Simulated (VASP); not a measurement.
The system is ZrN.

```
CELL_PARAMETERS angstrom
0.00000 2.29427 2.29427
2.29427 0.00000 2.29427
2.29427 2.29427 0.00000
ATOMIC_POSITIONS crystal
Zr 0.50000 0.50000 0.50000
N 0.00000 0.00000 0.00000
```

```yaml
Program: VASP 6.6.1
Task: relaxation of cell and atoms
Functional: PBE
Dispersion: D3(BJ)
Potentials_or_basis: VASP PAW PBE potentials, release 64 (Zr_sv, N)
Cutoff: 600 eV
k_mesh: 20 × 20 × 20
Occupations: gaussian, width 0.1 eV
Spin: no spin polarisation
```

At the start: pressure -4.7 GPa; volume 12.08 Å³/atom.

Task: How do energy, volume and symmetry change on relaxing?

Result: Over 3 steps the energy falls by 3.4 meV/atom and the volume is 11.85 Å³/atom (-1.8 %); space group Fm-3m (No. 225, to 0.1 Å) before and after.

Step by step:
```
step  energy change (eV)  largest force (eV/Å)  pressure (GPa)  volume (Å³)
   1              0.0000                0.0000           -4.74        24.15
   2              0.0154                0.0000            9.43        22.93
   3             -0.0068                0.0000           -0.05        23.71
```

Final structure:
```
CELL_PARAMETERS angstrom
0.00000 2.28006 2.28006
2.28006 0.00000 2.28006
2.28006 2.28006 0.00000
ATOMIC_POSITIONS crystal
Zr 0.50000 0.50000 0.50000
N 0.00000 0.00000 0.00000
```

Caveat: an odd number of electrons without spin polarisation forces a metal; a magnetic or distorted state may lie lower.

Run time: the PBE+D3(BJ) cell relaxation behind this (2 atoms in its input) took 2.7 min of wall time on one MPI rank of Intel Xeon Platinum 8488C (Sapphire Rapids). The command was `mpirun -np 1 vasp_std > vasp.out`. The host was shared with other jobs.
